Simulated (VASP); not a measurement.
# NaGa15As15 (a cell with a defect) in VASP: further runs

The runs below take NaGa15As15 (a cell with a defect) through single point, with PBE.

Program: VASP 6.6.1. These are calculated values, not measurements. Logs are shortened: lines on timing, memory, paths and dates and some standing lists are left out, and cuts for length are marked.

### Step 1. The cell of the first run

The cell holds a defect, 31 atoms: a = 9.812 Å, b = 9.812 Å, c = 9.812 Å, α = 109.47°, β = 109.47°, γ = 109.47°.

### Step 2. Single point, PBE

INCAR

```
PREC     = Accurate       # precision mode
ENCUT    = 400            # plane-wave cutoff, eV
EDIFF    = 1E-6           # SCF threshold, eV
ISMEAR   = -1             # smearing method
SIGMA    = 0.01           # smearing width, eV
LREAL    = Auto         
LASPH    = True           # aspherical terms in the spheres
NELM     = 120            # most SCF steps
ALGO     = Normal         # electronic algorithm
ISIF     = 2              # what is computed and relaxed
LWAVE    = False          # write WAVECAR
LCHARG   = False          # write CHGCAR
GGA      = PE             # functional
NBANDS   = 160            # bands
NELECT   = 278.0        
GGA_COMPAT= False
```

KPOINTS

```
Automatic mesh
0
Gamma
  1 1 1
  0.25 0.25 0.25
```

POSCAR

```
NaGa15As15
1.0
   -5.6649742041      5.6649742041     -5.6649742041
    5.6649742041      5.6649742041      5.6649742041
    5.6649742041     -5.6649742041     -5.6649742041
Ga Na As
15 1 15
Direct
    0.0000000000      0.0000000000      0.0000000000
    0.0000000000      0.2500000000      0.7500000000
    0.0000000000      0.5000000000      0.5000000000
    0.0000000000      0.7500000000      0.2500000000
    0.2500000000      0.0000000000      0.7500000000
    0.2500000000      0.5000000000      0.2500000000
    0.2500000000      0.7500000000      0.0000000000
    0.5000000000      0.0000000000      0.5000000000
    0.5000000000      0.2500000000      0.2500000000
    0.5000000000      0.5000000000      0.0000000000
    0.5000000000      0.7500000000      0.7500000000
    0.7500000000      0.0000000000      0.2500000000
    0.7500000000      0.2500000000      0.0000000000
    0.7500000000      0.5000000000      0.7500000000
    0.7500000000      0.7500000000      0.5000000000
    0.2500000000      0.2500000000      0.5000000000
    0.0000000000      0.0000000000      0.7500000000
    0.0000000000      0.5000000000      0.2500000000
    0.0000000000      0.7500000000      0.0000000000
    0.2500000000      0.0000000000      0.5000000000
    0.2500000000      0.2500000000      0.2500000000
    0.2500000000      0.5000000000      0.0000000000
    0.2500000000      0.7500000000      0.7500000000
    0.5000000000      0.0000000000      0.2500000000
    0.5000000000      0.2500000000      0.0000000000
    0.5000000000      0.5000000000      0.7500000000
    0.5000000000      0.7500000000      0.5000000000
    0.7500000000      0.0000000000      0.0000000000
    0.7500000000      0.2500000000      0.7500000000
    0.7500000000      0.5000000000      0.5000000000
    0.7500000000      0.7500000000      0.2500000000
```

Potentials or basis: VASP PAW PBE potentials, release 64 (Ga_d, Na_pv, As).

The run is started by

```console
> cat potpaw_PBE.64/Ga_d/POTCAR potpaw_PBE.64/Na_pv/POTCAR potpaw_PBE.64/As/POTCAR > POTCAR
> mpirun -np 1 vasp_std > vasp.out
```

OUTCAR:

```text
PREC = Accurate
   ENCUT = 400
   EDIFF = 1E-6
   ISMEAR = -1
   LREAL = Auto
   LASPH = True
   NELM = 120
   ISIF = 2
   GGA = PE
   NELECT = 278.0

 ion  position               nearest neighbor table
   1  0.000  0.000  0.000-  17 2.45  19 2.45  21 2.45  28 2.45
   2  0.000  0.250  0.750-  17 2.45  22 2.45  29 2.45
   3  0.000  0.500  0.500-  18 2.45  23 2.45  30 2.45
   4  0.000  0.750  0.250-  18 2.45  19 2.45  20 2.45  31 2.45
   5  0.250  0.000  0.750-  17 2.45  20 2.45  23 2.45  25 2.45
   6  0.250  0.500  0.250-  18 2.45  21 2.45  22 2.45  27 2.45
   7  0.250  0.750  0.000-  19 2.45  22 2.45  23 2.45  24 2.45
   8  0.500  0.000  0.500-  20 2.45  24 2.45  27 2.45  29 2.45
   9  0.500  0.250  0.250-  21 2.45  24 2.45  25 2.45  30 2.45
  10  0.500  0.500  0.000-  22 2.45  25 2.45  26 2.45  31 2.45
  11  0.500  0.750  0.750-  23 2.45  26 2.45  27 2.45  28 2.45
  12  0.750  0.000  0.250-  24 2.45  28 2.45  31 2.45
  13  0.750  0.250  0.000-  18 2.45  25 2.45  28 2.45  29 2.45
  14  0.750  0.500  0.750-  19 2.45  26 2.45  29 2.45  30 2.45
  15  0.750  0.750  0.500-  17 2.45  27 2.45  30 2.45  31 2.45
  16  0.250  0.250  0.500-  20 2.45  21 2.45  26 2.45
  17  0.000  0.000  0.750-   1 2.45   2 2.45   5 2.45  15 2.45
  18  0.000  0.500  0.250-   3 2.45   4 2.45   6 2.45  13 2.45
  19  0.000  0.750  0.000-   1 2.45   4 2.45   7 2.45  14 2.45
  20  0.250  0.000  0.500-   4 2.45   5 2.45   8 2.45  16 2.45
  21  0.250  0.250  0.250-   1 2.45   6 2.45   9 2.45  16 2.45
  22  0.250  0.500  0.000-   2 2.45   6 2.45   7 2.45  10 2.45
  23  0.250  0.750  0.750-   3 2.45   5 2.45   7 2.45  11 2.45
  24  0.500  0.000  0.250-   7 2.45   8 2.45   9 2.45  12 2.45
  25  0.500  0.250  0.000-   5 2.45   9 2.45  10 2.45  13 2.45
  26  0.500  0.500  0.750-  10 2.45  11 2.45  14 2.45  16 2.45
  27  0.500  0.750  0.500-   6 2.45   8 2.45  11 2.45  15 2.45
  28  0.750  0.000  0.000-   1 2.45  11 2.45  12 2.45  13 2.45
  29  0.750  0.250  0.750-   2 2.45   8 2.45  13 2.45  14 2.45
  30  0.750  0.500  0.500-   3 2.45   9 2.45  14 2.45  15 2.45
  31  0.750  0.750  0.250-   4 2.45  10 2.45  12 2.45  15 2.45

  LATTYP: Found a body centered cubic cell.
 ALAT       =    11.3299484082

  Lattice vectors:

 A1 = (  -5.6649742041,   5.6649742041,  -5.6649742041)
 A2 = (   5.6649742041,   5.6649742041,   5.6649742041)
 A3 = (   5.6649742041,  -5.6649742041,  -5.6649742041)

Analysis of symmetry for initial positions (statically):
=====================================================================
 Subroutine PRICEL returns:
 Original cell was already a primitive cell.

 Routine SETGRP: Setting up the symmetry group for a
 body centered cubic supercell.

 Subroutine GETGRP returns: Found  6 space group operations
 (whereof  1 operations were pure point group operations)
 out of a pool of 48 trial point group operations.

The static configuration has the point symmetry C_1 .
 The point group associated with its full space group is C_3v.

Analysis of symmetry for dynamics (positions and initial velocities):
=====================================================================
 Subroutine PRICEL returns:
 Original cell was already a primitive cell.

 Routine SETGRP: Setting up the symmetry group for a
 body centered cubic supercell.

 Subroutine GETGRP returns: Found  6 space group operations
 (whereof  1 operations were pure point group operations)
 out of a pool of 48 trial point group operations.

The dynamic configuration has the point symmetry C_1 .
 The point group associated with its full space group is C_3v.

 Subroutine INISYM returns: Found  6 space group operations
 (whereof  1 operations are pure point group operations),
 and found     1 'primitive' translations

----------------------------------------------------------------------------------------

                                     Primitive cell

  volume of cell :     727.1999

  direct lattice vectors                    reciprocal lattice vectors
    -5.664974204  5.664974204 -5.664974204     0.000000000  0.088261655 -0.088261655
     5.664974204  5.664974204  5.664974204     0.088261655  0.088261655  0.000000000
     5.664974204 -5.664974204 -5.664974204     0.088261655  0.000000000 -0.088261655

  length of vectors
     9.812023145  9.812023145  9.812023145     0.124820830  0.124820830  0.124820830

  position of ions in fractional coordinates (direct lattice)
     0.000000000  0.000000000  0.000000000
     0.000000000  0.250000000  0.750000000
     0.000000000  0.500000000  0.500000000
     0.000000000  0.750000000  0.250000000
     0.250000000  0.000000000  0.750000000
     0.250000000  0.500000000  0.250000000
[... 23 lines left out ...]
     0.750000000  0.500000000  0.500000000
     0.750000000  0.750000000  0.250000000

  ion indices of the primitive-cell ions
   primitive index   ion index
                 1           1
                 2           2
                 3           3
                 4           4
                 5           5
                 6           6
[... 23 lines left out ...]
                30          30
                31          31

----------------------------------------------------------------------------------------

 KPOINTS: Automatic mesh

Automatic generation of k-mesh.
 Grid dimensions read from file:
 generate k-points for:    1    1    1

 Generating k-lattice:

  Cartesian coordinates                     Fractional coordinates (reciprocal lattice)
     0.000000000  0.088261655 -0.088261655     1.000000000  0.000000000  0.000000000
     0.088261655  0.088261655  0.000000000     0.000000000  1.000000000  0.000000000
     0.088261655  0.000000000 -0.088261655     0.000000000  0.000000000  1.000000000

  Length of vectors
     0.124820830  0.124820830  0.124820830

  Shift w.r.t. Gamma in fractional coordinates (k-lattice)
     0.250000000  0.250000000  0.250000000

 Subroutine IBZKPT returns following result:
 ===========================================

 Found      1 irreducible k-points:

 Following reciprocal coordinates:
            Coordinates               Weight
  0.250000  0.250000  0.250000      2.000000
   k-points           NKPTS =      1   k-points in BZ     NKDIM =      1   number of bands    NBANDS=    160
   number of dos      NEDOS =    301   number of ions     NIONS =     31
   total plane-waves  NPLWV = 262144
   dimension x,y,z NGX =    64 NGY =   64 NGZ =   64
   dimension x,y,z NGXF=   128 NGYF=  128 NGZF=  128
   ions per type =              15   1  15
   NGX,Y,Z   is equivalent  to a cutoff of  10.84, 10.84, 10.84 a.u.
   NGXF,Y,Z  is equivalent  to a cutoff of  21.69, 21.69, 21.69 a.u.
 SYSTEM =  unknown system
   PREC   = accura    normal or accurate (medium, high low for compatibility)
   ISTART =      0    job   : 0-new  1-cont  2-samecut
   ICHARG =      2    charge: 1-file 2-atom 10-const
   ISPIN  =      1    spin polarized calculation?
   LNONCOLLINEAR =      F non collinear calculations
   LSORBIT =      F    spin-orbit coupling
   LASPH  =      T    aspherical Exc in radial PAW
   ENCUT  =  400.0 eV  29.40 Ry    5.42 a.u.  16.00 16.00 16.00*2*pi/ulx,y,z
   NELM   =    120;   NELMIN=  2; NELMDL= -5     # of ELM steps
   EDIFF  = 0.1E-05   stopping-criterion for ELM
   LREAL  =      T    real-space projection
   EDIFFG = 0.1E-04   stopping-criterion for IOM
   NSW    =      0    number of steps for IOM
   IBRION =     -1    ionic relax: 0-MD 1-quasi-New 2-CG
   NFREE  =      0    steps in history (QN), initial steepest desc. (CG)
   ISIF   =      2    stress and relaxation
   ISYM   =      2    0-nonsym 1-usesym 2-fastsym
   POTIM  = 0.5000    time-step for ionic-motion
   TEBEG  =    0.0;   TEEND  =   0.0 temperature during run
   PSTRESS=    0.0 pullay stress
   NELECT =     278.0000    total number of electrons
   NUPDOWN=      -1.0000    fix difference up-down
   EMIN   =  10.00;   EMAX   =-10.00  energy-range for DOS
   EFERMI =   0.00;   METHOD = LEGACY
   ISMEAR =    -1;   SIGMA  =   0.01  broadening in eV -4-tet -1-fermi 0-gaus
   EFERMI_NEDOS =   21; number of points for ismear=-14 and -15
   IALGO  =     38    algorithm
   IMIX   =      4    mixing-type and parameters
     AMIX     =   0.40;   BMIX     =  1.00
     AMIX_MAG =   1.60;   BMIX_MAG =  1.00
  volume/ion in A,a.u.               =      23.46       158.30
  Fermi-wavevector in a.u.,A,eV,Ry     =   1.188152  2.245281 19.207400  1.411704
  Thomas-Fermi vector in A             =   2.324287
   LORBIT       =      0    0 simple, 1 ext, 2 COOP (PROOUT), +10 PAW based schemes
   GGA     = PE    functional components
   LHFCALC =     F    Hartree Fock is set to
   AEXX    =    0.0000 exact exchange contribution
   IVDW    =     0    specifies the selected vdW correction
   LEPSILON=     F    determine dielectric tensor
   LRPA    =     F    only Hartree local field effects (RPA)
 non-spin polarized calculation
  energy-cutoff  :      400.00
  volume of cell :      727.20
 maximum number of plane-waves:     13172
 NGX is ok and might be reduce to    64
   NGX = 31   NGY = 31   NGZ = 31

 number of electron     278.0000047 magnetization

 Free energy of the ion-electron system (eV)
  ---------------------------------------------------
  ext. energy  EPLUGINS =         0.00000000
  ---------------------------------------------------
  free energy    TOTEN  =      -116.79587340 eV

  energy without entropy =     -116.79587340  energy(sigma->0) =     -116.79587340

 E-fermi :   3.6286     XC(G=0):  -9.3718

 val. band max:        3.2908592183   @ k =   0.2500   0.2500   0.2500
 cond. band min:       4.6044748784   @ k =   0.2500   0.2500   0.2500
 fundamental gap:      1.3136156601
 Fermi energy:         3.6285583528

 k-point     1 :       0.2500    0.2500    0.2500
  band No.  band energies     occupation
      1     -19.4875      2.00000
      2     -19.4875      2.00000
      3     -19.4790      2.00000
      4     -11.4310      2.00000
      5     -11.4310      2.00000
      6     -11.4290      2.00000
[... 143 lines left out ...]
    150       5.7571      0.00000
    151       5.7571      0.00000
 [bands above 151 left out]

------------------------ aborting loop because EDIFF is reached ----------------------------------------

  FORCE on cell =-STRESS in cart. coord.  units (eV):
  Direction    XX          YY          ZZ          XY          YZ          ZX
  --------------------------------------------------------------------------------------
  -------------------------------------------------------------------------------------
  Total       23.4337076     23.4337076     23.4337076      1.5868079      1.5868079     -1.5868079
  in kB       51.6294843     51.6294843     51.6294843      3.4960783      3.4960783     -3.4960783
  external PRESSURE =      51.6294843 kB  Pullay stress =       0.0000000 kB

 VOLUME and BASIS-vectors are now :
 -----------------------------------------------------------------------------
  energy-cutoff  :      400.00
  volume of cell :      727.20
      direct lattice vectors                 reciprocal lattice vectors
    -5.664974204  5.664974204 -5.664974204     0.000000000  0.088261655 -0.088261655
     5.664974204  5.664974204  5.664974204     0.088261655  0.088261655  0.000000000
     5.664974204 -5.664974204 -5.664974204     0.088261655  0.000000000 -0.088261655

 POSITION                                       TOTAL-FORCE (eV/Angst)
 -----------------------------------------------------------------------------------
      0.00000      0.00000      0.00000         0.265227      0.386223     -0.221469
      5.66497     -2.83249     -2.83249        -0.228400      0.228400      0.437850
      5.66497      0.00000      0.00000        -0.228400     -0.437850     -0.228400
      5.66497      2.83249      2.83249         0.265227      0.221469     -0.386223
      2.83249     -2.83249     -5.66497        -0.386223      0.221469      0.265227
      2.83249      2.83249      0.00000        -0.386223     -0.265227     -0.221469
[... 23 lines left out ...]
      1.41624      4.24873     -4.24873        -0.120807      0.044416     -0.120807
      1.41624      7.08122     -1.41624         0.133236     -0.041281     -0.187942
 -----------------------------------------------------------------------------------
    total drift:                               -0.000309      0.000276     -0.000280

  FREE ENERGIE OF THE ION-ELECTRON SYSTEM (eV)
  ---------------------------------------------------
  free  energy   TOTEN  =      -116.7958734033 eV

  energy  without entropy=     -116.7958734033  energy(sigma->0) =     -116.79587340
```

Wall time 2.5 min (1 thread of Intel Xeon Platinum 8375C at 2.90GHz (Ice Lake), shared host); peak memory 0.57 GiB.

Results:

* Free energy: -116.7959 eV
* Largest force: 1.835 eV/Å

Forces in eV/Å, atoms in the order of the input:
```
Ga   0.265  0.386 -0.221
Ga  -0.228  0.228  0.438
Ga  -0.228 -0.438 -0.228
Ga   0.265  0.221 -0.386
Ga  -0.386  0.221  0.265
Ga  -0.386 -0.265 -0.221
Ga  -0.077 -0.039  0.039
Ga   0.164 -0.397  0.164
Ga   0.164 -0.164  0.397
Ga  -0.221  0.386  0.265
Ga  -0.221 -0.265 -0.386
Ga   0.438  0.228 -0.228
Ga   0.039 -0.039 -0.077
Ga   0.397 -0.164  0.164
Ga   0.039  0.077  0.039
Na   1.059 -1.059  1.059
As  -0.188 -0.041  0.133
As  -0.188 -0.133  0.041
As  -0.185  0.008 -0.008
As  -0.714 -0.861 -0.714
As  -0.714  0.714  0.861
As   0.041  0.188  0.133
As   0.041 -0.133 -0.188
As  -0.044  0.121 -0.121
As  -0.008  0.008 -0.185
As   0.861  0.714 -0.714
As  -0.008  0.185 -0.008
As   0.133  0.188  0.041
As  -0.121  0.121 -0.044
As  -0.121  0.044 -0.121
As   0.133 -0.041 -0.188
```

Caveat: the k points lie up to 0.78 Å⁻¹ apart; the cell carries a net charge on a neutralising background, which shifts energy and pressure; the cell is charged against a uniform background, so pressure and absolute levels hang on convention.

### Step 3. Single point, PBE

INCAR

```
SYSTEM = NaGa15As15
PREC = Accurate ; ENCUT = 400
EDIFF = 1E-6 ; ISMEAR = -1
SIGMA = 0.01 ; LREAL = Auto
LASPH = .TRUE. ; NELM = 120
ALGO = Normal ; ISIF = 2
LWAVE = .FALSE. ; LCHARG = .FALSE.
GGA = PE ; NELECT = 276.0
NBANDS = 160 ; GGA_COMPAT = .FALSE.
```

KPOINTS is that of step 2.

POSCAR is that of step 2.

Potentials or basis: VASP PAW PBE potentials, release 64 (Ga_d, Na_pv, As).

The run is started by

```console
> cat potpaw_PBE.64/Ga_d/POTCAR potpaw_PBE.64/Na_pv/POTCAR potpaw_PBE.64/As/POTCAR > POTCAR
> mpirun -np 1 vasp_std > vasp.out
```

It took 3.1 min on 1 thread of Intel Xeon Platinum 8375C at 2.90GHz (Ice Lake), shared host; peak memory 0.58 GiB.

It converged, with:

* Free energy: -123.2228 eV
* Largest force: 1.921 eV/Å

Forces in eV/Å, atoms in the order of the input:
```
Ga   0.185  0.072 -0.068
Ga  -0.065  0.065  0.260
Ga  -0.065 -0.260 -0.065
Ga   0.185  0.068 -0.072
Ga  -0.072  0.068  0.185
Ga  -0.072 -0.185 -0.068
Ga  -0.101 -0.049  0.049
Ga   0.205 -0.193  0.205
Ga   0.205 -0.205  0.193
Ga  -0.068  0.072  0.185
Ga  -0.068 -0.185 -0.072
Ga   0.260  0.065 -0.065
Ga   0.049 -0.049 -0.101
Ga   0.193 -0.205  0.205
Ga   0.049  0.101  0.049
Na   1.109 -1.109  1.109
As  -0.237  0.138  0.124
As  -0.237 -0.124 -0.138
As   0.059  0.085 -0.085
As  -0.912 -0.837 -0.912
As  -0.912  0.912  0.837
As  -0.138  0.237  0.124
As  -0.138 -0.124 -0.237
As  -0.003  0.163 -0.163
As  -0.085  0.085  0.059
As   0.837  0.912 -0.912
As  -0.085 -0.059 -0.085
As   0.124  0.237 -0.138
As  -0.163  0.163 -0.003
As  -0.163  0.003 -0.163
As   0.124  0.138 -0.237
```

Levels at points of the mesh, in eV from the Fermi level:
| k point | band 137 | band 138 | band 139 | band 140 | band 141 | band 142 |
| --- | --- | --- | --- | --- | --- | --- |
| (0.25, 0.25, 0.25) | -0.01 | 0.00 | 0.00 | 1.49 | 1.49 | 1.97 |

Caveat: the k points lie up to 0.78 Å⁻¹ apart; the cell carries a net charge on a neutralising background, which shifts energy and pressure; the cell is charged against a uniform background, so pressure and absolute levels hang on convention.
